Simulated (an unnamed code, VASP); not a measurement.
Cs3O2 in VASP and in the unnamed code

The input INCAR:

```
SYSTEM = Cs3O2
PREC = Accurate
ENCUT = 600
EDIFF = 1E-6
ISMEAR = 0
SIGMA = 0.1
LREAL = .False.
LASPH = .True.
NELM = 200
ALGO = Normal
ISIF = 2
LWAVE = .False.
LCHARG = .True.
ISPIN = 2
MAGMOM = 0 0 0 1 1
LORBIT = 11
GGA = PE
LELF = .True.
LVHAR = .True.
NBANDS = 32
GGA_COMPAT = .False.
```

KPOINTS

```
regular mesh
0
Gamma
  6 6 4
  0 0 0
```

The input POSCAR:

```
Cs3O2
1.0
    4.7902420351      0.0000000000      0.0000000000
   -2.3951210176      4.1484712927      0.0000000000
    0.0000000000      0.0000000000      7.4528384963
Cs O
3 2
Direct
    0.0000000000      0.0000000000      0.0000000000
    0.3333333333      0.6666666667      0.6450000000
    0.6666666667      0.3333333333      0.3550000000
    0.3333333333      0.6666666667      0.2450000000
    0.6666666667      0.3333333333      0.7550000000
```

Input for the unnamed code:

```yaml
crystal:
  lattice:
    - [4.7902420351, 0.0, 0.0]
    - [-2.3951210176, 4.1484712927, 0.0]
    - [0.0, 0.0, 7.4528384963]
  atoms:
    - { symbol: Cs, position: [0.0, 0.0, 0.0] }
    - { symbol: Cs, position: [0.3333333333, 0.6666666667, 0.645] }
    - { symbol: Cs, position: [0.6666666667, 0.3333333333, 0.355] }
    - { symbol: O, position: [0.3333333333, 0.6666666667, 0.245], spin: 1.0 }
    - { symbol: O, position: [0.6666666667, 0.3333333333, 0.755], spin: 1.0 }
basis:
  ecutwfc: 420
kpoints:
  mp_grid: { grid: [6, 6, 4] }
hamiltonian:
  xc: pbe
scf:
  occupations: { method: gaussian, width: 0.1 }
  lower_state_search: "off"
output:
  forces: true
  stress: true
  eigenvalues: true
  populations: true
magnetization:
  spin_polarized: true
```

Alike in both runs: task single point; functional PBE; k mesh 6 × 6 × 4; occupations gaussian, width 0.1 eV; collinear spin.

|  | VASP | unnamed code |
| --- | --- | --- |
| version | VASP 6.6.1 | unnamed code |
| potentials or method | VASP PAW PBE potentials, release 64 (Cs_sv, O) | scalar-relativistic, plane waves, PAW |
| plane-wave cutoff (eV) | 600 | 420 |
| valence electrons in the cell | 39 | 39 |

The unnamed code gave:

| Quantity | Value |
| --- | --- |
| gap on the k mesh at the Fermi level (eV) | none |
| pressure (GPa) | 1.5 |
| traceless stress, the component that is largest in VASP (GPa) | 0.83 |
| rms of the force components (eV/Å) | 0.218 |
| net moment per atom (μB) | 0.20 |
| size of the moment on the site where the two differ most (μB) | 0.49 |

Problem. Estimate VASP's values.

Solution. gap on the k mesh at the Fermi level (eV): none; pressure (GPa): 1.6; traceless stress, the component that is largest in VASP (GPa): 0.81; rms of the force components (eV/Å): 0.220; net moment per atom (μB): 0.20; size of the moment on the site where the two differ most (μB): 0.39.

Site moments also hang on the region over which each program counts them. Atom by atom the forces differ by 0.008 eV/Å (rms over components). A gap of «none» marks a metal or a gap that the smearing closes. The functional is the same, so the differences come from potentials, cutoffs and numerics.

Spin-orbit coupling is off throughout.

Run times:

|  | VASP | unnamed code |
| --- | --- | --- |
| wall time | not given | 19 s |
| run on | 1 core | 1 thread |
| processor | Intel Xeon 8259CL | Arm Neoverse V2 |
| launch command | `mpirun -np 1 vasp_std > vasp.out` | `dft run input.yaml --threads 1 --pin off --max-ram 2560MiB --backend cpu --events-out ev --progress --plain --runs-dir out` |

Each run was timed once on a shared host, so it is rough. A time includes anything else that the run computed. The unnamed code was a development build. These times show the scale of the cost.
